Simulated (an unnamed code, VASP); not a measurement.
**C in VASP and in the unnamed code**

```
CELL_PARAMETERS angstrom
4.72369 0.00000 0.00000
-2.36185 4.09084 0.00000
0.00000 0.00000 2.93540
ATOMIC_POSITIONS crystal
C 0.30485 0.92183 0.75000
C 0.69515 0.07817 0.25000
C 0.61698 0.69515 0.75000
C 0.38302 0.30485 0.25000
C 0.07817 0.38302 0.75000
C 0.92183 0.61698 0.25000
C 0.66667 0.33333 0.75000
C 0.33333 0.66667 0.25000
C 0.00000 0.00000 0.00000
C 0.00000 0.00000 0.50000
```

Alike in both runs: task relaxation of cell and atoms; functional PBE; k mesh 6 × 6 × 6; occupations gaussian, width 0.1 eV; no spin polarisation.

|  | VASP | unnamed code |
| --- | --- | --- |
| version | VASP 6.6.1 | unnamed code |
| potentials or method | VASP PAW PBE potentials, release 64 (C_h) | scalar-relativistic, plane waves, PAW |
| plane-wave cutoff (eV) | 1300 | 420 |
| valence electrons in the cell | 40 | 40 |

|  | VASP | unnamed code | unnamed code less VASP |
| --- | --- | --- | --- |
| gap on the k mesh at the Fermi level, each at its own relaxed structure (eV) | none | none | - |
| relaxed volume (Å³/atom) | 7.84 | 7.95 | +0.110 |
| relaxed length of the cell vector where the two differ most in proportion (Å) | 4.932 | 5.035 | +0.1027 |

A gap of «none» marks a metal or a gap that the smearing closes.

Noted on VASP's run: the volume moved by over 15 %.

Run times:

- unnamed code: 243 s of wall time on 1 thread of an Intel Xeon at 2.5 GHz (Skylake/Cascade Lake), started by `dft run input.yaml --threads 1 --pin off --max-ram 2560MiB --backend cpu --events-out ev --progress --plain --runs-dir out`.

Each time is that of a single run on a shared host, so it is rough. The unnamed code's time covers its whole relaxation, of 31 steps. The unnamed code was a development build. These times show the scale of the cost.
